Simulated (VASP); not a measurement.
A run of VASP 6.6.1:

File POSCAR:

```
Ge
1.0
    0.0000000000      2.8500629891      2.8500629891
    2.8500629891      0.0000000000      2.8500629891
    2.8500629891      2.8500629891      0.0000000000
Ge
2
Direct
    0.0000000000      0.0000000000      0.0000000000
    0.2500000000      0.2500000000      0.2500000000
```

Contents of INCAR.step1:

```
PREC = Accurate ; ENCUT = 410
EDIFF = 1E-6 ; ISMEAR = 0
SIGMA = 0.1 ; LREAL = F
LASPH = T ; NELM = 120
ALGO = Normal ; ISIF = 2
LWAVE = F ; LCHARG = T
GGA = PE ; IVDW = 12
NBANDS = 21 ; GGA_COMPAT = F
NEDOS = 2001 ; LORBIT = 11
```

Contents of KPOINTS.step1:

```
regular mesh
0
Gamma
  12 12 12
```

File INCAR.step2:

```
PREC = Accurate ; ENCUT = 410
EDIFF = 1E-6 ; ISMEAR = -5
SIGMA = 0.1 ; LREAL = F
LASPH = T ; NELM = 120
ALGO = Normal ; ISIF = 2
LWAVE = F ; LCHARG = F
GGA = PE ; IVDW = 12
LORBIT = 11 ; NEDOS = 1001
ICHARG = 11 ; GGA_COMPAT = F
```

File KPOINTS.step2:

```
regular mesh
0
Gamma
  18 18 18
```

Potentials or basis: VASP PAW PBE potentials, release 64 (Ge_d).

Command:

```console
$ cat potpaw_PBE.64/Ge_d/POTCAR > POTCAR
$ cp INCAR.step1 INCAR
$ cp KPOINTS.step1 KPOINTS
$ mpirun -np 1 vasp_std > vasp.out
$ cp INCAR.step2 INCAR
$ cp KPOINTS.step2 KPOINTS
$ mpirun -np 1 vasp_std > vasp.out
```

Hardware: 1 thread of Intel Xeon 8481C, on a shared host.

Estimate the wall time of this run.

Run time: 86 s on 1 thread of Intel Xeon 8481C, on a shared host, peak memory 0.23 GiB. Counts: k points 195.
